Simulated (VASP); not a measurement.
# Cu3O2 (I4/mmm) in VASP: notebook, part 2 of 2

VASP 6.6.1.

### 4 Relaxation of cell and atoms, LDA

Contents of INCAR:

```
SYSTEM = Cu3O2
ALGO     = Normal         ! electronic algorithm
EDIFF    = 1E-6           ! SCF threshold, eV
EDIFFG   = -0.01          ! ionic threshold
ENCUT    = 600            ! plane-wave cutoff, eV
IBRION   = 2              ! ionic algorithm
ISIF     = 3              ! what is computed and relaxed
ISMEAR   = -1             ! smearing method
LASPH    = .True.         ! aspherical terms in the spheres
LCHARG   = .False.        ! write CHGCAR
LREAL    = .False.        ! projectors in reciprocal space
LWAVE    = .False.        ! write WAVECAR
NELM     = 80             ! most SCF steps
NSW      = 60             ! ionic steps
PREC     = Accurate       ! precision mode
SIGMA    = 0.05           ! smearing width, eV
```

Contents of KPOINTS:

```
k-points
0
Gamma
  9 9 9
  0 0 0
```

Contents of POSCAR:

```
Cu3O2
1.0
   -2.0229820000      2.0229820000      3.6736170000
    2.0229820000     -2.0229820000      3.6736170000
    2.0229820000      2.0229820000     -3.6736170000
Cu O
3 2
Direct
    0.0000000000      0.0000000000      0.0000000000
    0.7500000000      0.2500000000      0.5000000000
    0.2500000000      0.7500000000      0.5000000000
    0.5000000000      0.0000000000      0.5000000000
    0.0000000000      0.5000000000      0.5000000000
```

Potentials or basis: VASP PAW LDA potentials, release 64 (Cu, O).

On the command line:

```
cat potpaw_LDA.64/Cu/POTCAR potpaw_LDA.64/O/POTCAR > POTCAR
mpirun -np 1 vasp_std > vasp.out
```

Run time: 26 min. Hardware: 1 thread of AMD EPYC 7R13 (Zen 3), shared host; peak memory 0.25 GiB.

The run converged. Its results:

- Free energy: -27.2589 eV
- Relaxed volume: 11.02 Å³/atom
- Relaxed cell: a = 4.542 Å, b = 4.542 Å, c = 4.542 Å, α = 129.01°, β = 129.01°, γ = 74.99°
- Space group after relaxing (to 0.1 Å): I4/mmm (No. 139)
- Energy gained by relaxing: 34.8 meV/atom
- Ionic steps: 12
- Pressure after relaxing: 0.1 GPa
- Band gap on the k mesh: zero (an odd number of electrons rules out a gap without spin polarisation)

Stress tensor (GPa, compression positive):
```
 0.12  0.00  0.00
 0.00  0.12  0.00
 0.00  0.00 -0.06
```

The path:
```csv
step,energy change (eV),largest force (eV/Å),pressure (GPa),volume (Å³)
1,0.0000,0.0000,-10.94,60.14
2,-0.0016,0.0000,11.83,53.26
3,-0.1477,0.0000,-1.21,56.50
4,-0.1477,0.0000,-0.89,56.43
5,-0.1716,0.0000,-0.30,55.47
6,-0.1739,0.0000,0.32,54.94
7,-0.1741,0.0000,0.20,55.04
8,-0.1740,0.0000,0.26,55.01
9,-0.1741,0.0000,-0.16,55.15
10,-0.1741,0.0000,-0.04,55.10
11,-0.1741,0.0000,0.17,55.08
12,-0.1741,0.0000,0.06,55.09
```

Final structure:
```cif
data_structure
_symmetry_space_group_name_H-M 'P 1'
_symmetry_Int_Tables_number 1
_cell_length_a 4.5420
_cell_length_b 4.5420
_cell_length_c 4.5420
_cell_angle_alpha 129.011
_cell_angle_beta 129.011
_cell_angle_gamma 74.992
_cell_volume 55.09
loop_
_atom_site_label
_atom_site_type_symbol
_atom_site_fract_x
_atom_site_fract_y
_atom_site_fract_z
_atom_site_occupancy
Cu1 Cu 0.00000 0.00000 0.00000 1
Cu2 Cu 0.75000 0.25000 0.50000 1
Cu3 Cu 0.25000 0.75000 0.50000 1
O1 O 0.50000 0.00000 0.50000 1
O2 O 0.00000 0.50000 0.50000 1
```

Levels at points of the mesh, in eV from the Fermi level:
```tsv
k point	band 20	band 21	band 22	band 23	band 24	band 25	band 26	band 27
(0.00, 0.00, 0.00)	-1.61	-0.94	-0.94	0.44	0.62	5.19	5.19	7.27
```

With open d or f shells a metallic result of LDA can be an artefact of self-interaction; +U or a hybrid may open a gap.

### 5 Single point, PBE

This run uses another cell than the first one, of 11.17 Å³/atom.

Contents of INCAR:

```
SYSTEM = Cu3O2
PREC = Accurate
ENCUT = 820
EDIFF = 1E-6
ISMEAR = -1
SIGMA = 0.05
LREAL = .FALSE.
LASPH = .TRUE.
NELM = 120
ALGO = Normal
ISIF = 2
LWAVE = .FALSE.
LCHARG = .FALSE.
GGA = PE
NBANDS = 42
GGA_COMPAT = .FALSE.
```

Contents of KPOINTS:

```
regular mesh
0
G
  9 9 9
  0 0 0
```

POSCAR, as its differences from that of step 4:

```diff
@@ -2,5 +2,5 @@
 1.0
-   -2.0229820000      2.0229820000      3.6736170000
-    2.0229820000     -2.0229820000      3.6736170000
-    2.0229820000      2.0229820000     -3.6736170000
+   -1.9555835172      1.9555835172      3.6497461481
+    1.9555835172     -1.9555835172      3.6497461481
+    1.9555835172      1.9555835172     -3.6497461481
 Cu O
```

Potentials or basis: VASP PAW PBE potentials, release 64 (Cu_sv_GW, O).

On the command line:

```
cat potpaw_PBE.64/Cu_sv_GW/POTCAR potpaw_PBE.64/O/POTCAR > POTCAR
mpirun -np 1 vasp_std > vasp.out
```

OUTCAR:

```text
SYSTEM = Cu3O2
   PREC = Accurate
   ENCUT = 820
   EDIFF = 1E-6
   ISMEAR = -1
   LREAL = .FALSE.
   LASPH = .TRUE.
   NELM = 120
   ISIF = 2
   GGA = PE

 ion  position               nearest neighbor table
   1  0.000  0.000  0.000-   4 1.96   5 1.96   5 1.96   4 1.96
   2  0.750  0.250  0.500-   4 1.82   5 1.82
   3  0.250  0.750  0.500-   4 1.82   5 1.82
   4  0.500  0.000  0.500-   2 1.82   3 1.82   1 1.96   1 1.96
   5  0.000  0.500  0.500-   2 1.82   3 1.82   1 1.96   1 1.96

  LATTYP: Found a body centered tetragonal cell.
 ALAT       =     3.9111670344
 C/A-ratio  =     1.8663207764

  Lattice vectors:

 A1 = (  -1.9555835172,   1.9555835172,   3.6497461481)
 A2 = (   1.9555835172,  -1.9555835172,   3.6497461481)
 A3 = (   1.9555835172,   1.9555835172,  -3.6497461481)

Analysis of symmetry for initial positions (statically):
=====================================================================
 Subroutine PRICEL returns:
 Original cell was already a primitive cell.

 Routine SETGRP: Setting up the symmetry group for a
 body centered tetragonal supercell.

 Subroutine GETGRP returns: Found 16 space group operations
 (whereof 16 operations were pure point group operations)
 out of a pool of 16 trial point group operations.

The static configuration has the point symmetry D_4h.

Analysis of symmetry for dynamics (positions and initial velocities):
=====================================================================
 Subroutine PRICEL returns:
 Original cell was already a primitive cell.

 Routine SETGRP: Setting up the symmetry group for a
 body centered tetragonal supercell.

 Subroutine GETGRP returns: Found 16 space group operations
 (whereof 16 operations were pure point group operations)
 out of a pool of 16 trial point group operations.

The dynamic configuration has the point symmetry D_4h.
[... 122 lines left out ...]
   IALGO  =     38    algorithm
   IMIX   =      4    mixing-type and parameters
     AMIX     =   0.40;   BMIX     =  1.00
     AMIX_MAG =   1.60;   BMIX_MAG =  1.00
  volume/ion in A,a.u.               =      11.17        75.35
  Fermi-wavevector in a.u.,A,eV,Ry     =   1.756842  3.319950 41.994303  3.086494
  Thomas-Fermi vector in A             =   2.826313
   LORBIT       =      0    0 simple, 1 ext, 2 COOP (PROOUT), +10 PAW based schemes
   GGA     = PE    functional components
   LHFCALC =     F    Hartree Fock is set to
   AEXX    =    0.0000 exact exchange contribution
   IVDW    =     0    specifies the selected vdW correction
   LEPSILON=     F    determine dielectric tensor
   LRPA    =     F    only Hartree local field effects (RPA)
 non-spin polarized calculation
  energy-cutoff  :      820.00
  volume of cell :       55.83
 maximum number of plane-waves:      2993
 NGX is ok and might be reduce to    48

 number of electron      68.9999996 magnetization

 Free energy of the ion-electron system (eV)
  ---------------------------------------------------
  ext. energy  EPLUGINS =         0.00000000
  ---------------------------------------------------
  free energy    TOTEN  =       -22.79856052 eV

  energy without entropy =      -22.78406729  energy(sigma->0) =      -22.79131391

 E-fermi :   5.2603     XC(G=0): -11.9965

 val. band max:        5.2414561703   @ k =  -0.2222   0.2222   0.0000
 cond. band min:       5.2858443036   @ k =  -0.3333  -0.3333   0.1111
 fundamental gap:      0.0443881333
 Fermi energy:         5.2603136565

 k-point     1 :       0.0000    0.0000    0.0000
  band No.  band energies     occupation
      1    -107.5598      2.00000
      2    -107.1248      2.00000
      3    -107.1216      2.00000
      4     -64.9544      2.00000
      5     -64.9544      2.00000
      6     -64.9092      2.00000
[... 1069 lines left out ...]
     41      16.0653      0.00000
     42      16.5122      0.00000

 [... further k-points ...]

------------------------ aborting loop because EDIFF is reached ----------------------------------------

  FORCE on cell =-STRESS in cart. coord.  units (eV):
  Direction    XX          YY          ZZ          XY          YZ          ZX
  --------------------------------------------------------------------------------------
  -------------------------------------------------------------------------------------
  Total        3.1729259      3.1729259      3.2465474      0.0000000     -0.0000000      0.0000000
  in kB       91.0531805     91.0531805     93.1658928      0.0000000     -0.0000000      0.0000000
  external PRESSURE =      91.7574180 kB  Pullay stress =       0.0000000 kB

 VOLUME and BASIS-vectors are now :
 -----------------------------------------------------------------------------
  energy-cutoff  :      820.00
  volume of cell :       55.83
      direct lattice vectors                 reciprocal lattice vectors
    -1.955583517  1.955583517  3.649746148     0.000000000  0.255678162  0.136995829
     1.955583517 -1.955583517  3.649746148     0.255678162  0.000000000  0.136995829
     1.955583517  1.955583517 -3.649746148     0.255678162  0.255678162  0.000000000

 POSITION                                       TOTAL-FORCE (eV/Angst)
 -----------------------------------------------------------------------------------
      0.00000      0.00000      0.00000         0.000000     -0.000000     -0.000000
      0.00000      1.95558      1.82487         0.000000     -0.000000      0.000000
      1.95558      0.00000      1.82487        -0.000000      0.000000      0.000000
      0.00000      1.95558      0.00000         0.000000     -0.000000     -0.000000
      1.95558      0.00000      0.00000         0.000000     -0.000000     -0.000000
 -----------------------------------------------------------------------------------
    total drift:                               -0.000000     -0.000000      0.000000

  FREE ENERGIE OF THE ION-ELECTRON SYSTEM (eV)
  ---------------------------------------------------
  free  energy   TOTEN  =       -22.7985605179 eV

  energy  without entropy=      -22.7840672946  energy(sigma->0) =      -22.79131391
```

OSZICAR:

```text
N       E                     dE             d eps       ncg     rms          rms(c)
DAV:   1     0.194565828483E+04    0.19457E+04   -0.49899E+04  8958   0.647E+03
DAV:   2     0.291849419234E+03   -0.16538E+04   -0.15989E+04  9152   0.145E+03
DAV:   3    -0.348912027796E+01   -0.29534E+03   -0.27707E+03 12036   0.854E+02
DAV:   4    -0.284579979704E+02   -0.24969E+02   -0.23952E+02 12404   0.289E+02
DAV:   5    -0.298748321963E+02   -0.14168E+01   -0.13984E+01 11952   0.551E+01    0.193E+01
DAV:   6    -0.274589948965E+02    0.24158E+01   -0.65801E+01 11400   0.352E+02    0.169E+01
DAV:   7    -0.227648214473E+02    0.46942E+01   -0.23578E+01 10104   0.277E+02    0.462E+00
DAV:   8    -0.228596518480E+02   -0.94830E-01   -0.20061E+00 12152   0.351E+01    0.275E+00
DAV:   9    -0.228587561260E+02    0.89572E-03   -0.39174E-01 11168   0.540E+01    0.244E+00
DAV:  10    -0.228035994419E+02    0.55157E-01   -0.24618E-01 11096   0.395E+01    0.615E-01
DAV:  11    -0.227988861388E+02    0.47133E-02   -0.25228E-02 11272   0.404E+00    0.348E-01
DAV:  12    -0.227986468041E+02    0.23933E-03   -0.76744E-03 12456   0.233E+00    0.904E-02
DAV:  13    -0.227985690248E+02    0.77779E-04   -0.52941E-04 11424   0.529E-01    0.397E-02
DAV:  14    -0.227985616103E+02    0.74145E-05   -0.12717E-04 11776   0.449E-01    0.148E-02
DAV:  15    -0.227985600148E+02    0.15955E-05   -0.16349E-05  9504   0.833E-02    0.267E-03
DAV:  16    -0.227985605179E+02   -0.50308E-06   -0.64863E-07  4808   0.440E-02
   1 F= -.22798561E+02 E0= -.22791314E+02  d E =-.144932E-01
```

stdout:

```text
POSCAR found type information on POSCAR CuO
 POSCAR found :  2 types and       5 ions
 scaLAPACK will be used
 LDA part: xc-table for (Slater+PW92), standard interpolation
 POSCAR, INCAR and KPOINTS ok, starting setup
 FFT: planning ... GRIDC
 FFT: planning ... GRID_SOFT
 FFT: planning ... GRID
 WAVECAR not read
 entering main loop
```

It took 14 min on 1 thread of Intel Xeon Platinum 8259CL at 2.50GHz (Skylake/Cascade Lake), shared host; peak memory 0.54 GiB.

What came out:

```yaml
Free_energy: -22.7986 eV
Pressure: 9.2 GPa
Band_gap_on_the_k_mesh: zero (an odd number of electrons rules out a gap without spin polarisation)
```

Caveat: the cell stands under pressure. With open d or f shells a metallic result of PBE can be an artefact of self-interaction; +U or a hybrid may open a gap.

### 6 Single point, PBEsol

Contents of INCAR:

```
SYSTEM = Cu3O2
  ALGO = Normal
  EDIFF = 1E-6
  ENCUT = 1340
  GGA = PS
  GGA_COMPAT = .FALSE.
  ISIF = 2
  ISMEAR = -1
  LASPH = .TRUE.
  LCHARG = .TRUE.
  LELF = .TRUE.
  LREAL = .FALSE.
  LVHAR = .TRUE.
  LWAVE = .FALSE.
  NBANDS = 42
  NELM = 120
  PREC = Accurate
  SIGMA = 0.05
```

Contents of KPOINTS:

```
k-points
0
G
  8 8 8
  0 0 0
```

POSCAR, as its differences from that of step 5:

```diff
@@ -2,5 +2,5 @@
 1.0
-   -1.9555835172      1.9555835172      3.6497461481
-    1.9555835172     -1.9555835172      3.6497461481
-    1.9555835172      1.9555835172     -3.6497461481
+   -2.0229820000      2.0229820000      3.6736170000
+    2.0229820000     -2.0229820000      3.6736170000
+    2.0229820000      2.0229820000     -3.6736170000
 Cu O
```

Potentials or basis: VASP PAW PBE potentials, release 64 (Cu_sv_GW, O_h).

On the command line:

```
cat potpaw_PBE.64/Cu_sv_GW/POTCAR potpaw_PBE.64/O_h/POTCAR > POTCAR
mpirun -np 1 vasp_std > vasp.out
```

It took 12 min on 1 thread of AMD EPYC 9R45 (Zen 5), shared host; peak memory 0.78 GiB.

The run converged. Its results:

| Quantity | Value |
| --- | --- |
| Free energy | -25.2099 eV |
| Pressure | -6.2 GPa |
| Band gap on the k mesh | zero (an odd number of electrons rules out a gap without spin polarisation) |

Stress tensor (GPa, compression positive):
```
-4.85  0.00  0.00
 0.00 -4.85  0.00
 0.00  0.00 -9.00
```

Levels at points of the mesh, in eV from the Fermi level:
| k point | band 31 | band 32 | band 33 | band 34 | band 35 | band 36 | band 37 | band 38 | band 39 | band 40 |
| --- | --- | --- | --- | --- | --- | --- | --- | --- | --- | --- |
| (0.00, 0.00, 0.00) | -1.60 | -1.43 | -0.76 | -0.76 | 0.40 | 0.45 | 5.10 | 5.10 | 6.82 | 7.19 |
| (0.50, 0.00, 0.00) | -1.46 | -1.26 | -0.88 | -0.53 | -0.19 | 2.81 | 3.20 | 8.03 | 8.11 | 8.15 |
| (0.50, 0.50, 0.00) | -1.47 | -0.43 | -0.42 | -0.21 | 0.46 | 1.28 | 3.55 | 3.61 | 7.57 | 9.18 |
| (0.50, 0.50, 0.50) | -1.70 | -1.44 | -1.25 | -0.28 | -0.28 | 3.19 | 4.64 | 6.24 | 6.24 | 7.26 |

Caveat: the cell stands under tension; the PAW data sets were made with another functional, which shifts forces and pressure a little. With open d or f shells a metallic result of PBEsol can be an artefact of self-interaction; +U or a hybrid may open a gap.

### 7 Overview

| task | level | potentials or basis | U | cell | k mesh | cutoff (eV) | gap on the mesh (eV) | pressure (GPa) |
| --- | --- | --- | --- | --- | --- | --- | --- | --- |
| single point | PBE+U | VASP PAW PBE potentials, release 64 (Cu, O) | Cu d U = 8.0 eV | a = 4.656 Å, angles 128.5, 128.5, 75.8°, 5 atoms | 9 × 9 × 9 | 520 | none | -2.1 |
| single point | r2SCAN | VASP PAW PBE potentials, release 64 (Cu, O) | - | a = 4.656 Å, angles 128.5, 128.5, 75.8°, 5 atoms | 9 × 9 × 9 | 520 | none | -3.7 |
| relaxation of cell and atoms | LDA | VASP PAW LDA potentials, release 64 (Cu, O) | - | relaxed from a = 4.656 Å, angles 128.5, 128.5, 75.8°, 5 atoms | 9 × 9 × 9 | 600 | none | 0.1 |
| single point | PBE | VASP PAW PBE potentials, release 64 (Cu_sv_GW, O) | - | a = 4.579 Å, angles 129.4, 129.4, 74.3°, 5 atoms | 9 × 9 × 9 | 820 | none | 9.2 |
| single point | PBEsol | VASP PAW PBE potentials, release 64 (Cu_sv_GW, O_h) | - | a = 4.656 Å, angles 128.5, 128.5, 75.8°, 5 atoms | 8 × 8 × 8 | 1340 | none | -6.2 |

Alike in all rows: no spin polarisation; smearing fermi-dirac 0.05 eV.

Caveats: the cell stands under tension (at least some runs); the PAW data sets were made with another functional, which shifts forces and pressure a little (at least some runs); U without spin polarisation on a metal has little footing (at least some runs); the cell stands under pressure (at least some runs).

Absolute energies hang on the potentials; compare differences alone.

The gap in the log of VASP goes by the Fermi energy; the results here count the filled bands.